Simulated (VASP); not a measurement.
Input of a VASP 6.6.1 run:

File INCAR:

```
ALGO = Normal ; DIPOL = 0.5 0.5 0.500
EDIFF = 1E-6 ; ENCUT = 520
IDIPOL = 3 ; ISIF = 2
ISMEAR = -1 ; LASPH = T
LCHARG = F ; LDIPOL = T
LREAL = F ; LWAVE = F
NBANDS = 24 ; NELM = 80
PREC = Accurate ; SIGMA = 0.1
```

The input KPOINTS:

```
k-points
0
Gamma
  15 15 1
```

Contents of POSCAR:

```
Ta
1.0
    2.8181880382      0.0000000000      0.0000000000
   -0.9393960127      2.6570131633      0.0000000000
    0.0000000000      0.0000000000     20.6021000000
Ta
3
Direct
    0.0000000000      0.0000000000      0.3918156972
    0.5000000000      0.5000000000      0.4999999802
    0.0000000000      0.0000000000      0.6081843226
```

Potentials or basis: VASP PAW LDA potentials, release 64 (Ta_pv).

The run is started by

```console
$ cat potpaw_LDA.64/Ta_pv/POTCAR > POTCAR
$ mpirun -np 1 vasp_std > vasp.out
```

What does it give for the band gap on the k mesh?

Zero (an odd number of electrons rules out a gap without spin polarisation).

What does it give for the largest force?

0.053 eV/Å.

Forces on the atoms (eV/Å):
```
Ta   0.000  0.000 -0.053
Ta   0.000  0.000  0.000
Ta   0.000  0.000  0.053
```

Caveat: spin-orbit coupling is left out, which moves the levels of the heavy elements.

Run time: the LDA single point behind this (3 atoms in its input) took 6.2 min on one MPI rank of Intel Xeon Platinum 8259CL (Skylake/Cascade Lake). The host was shared with other jobs, which can slow a run.
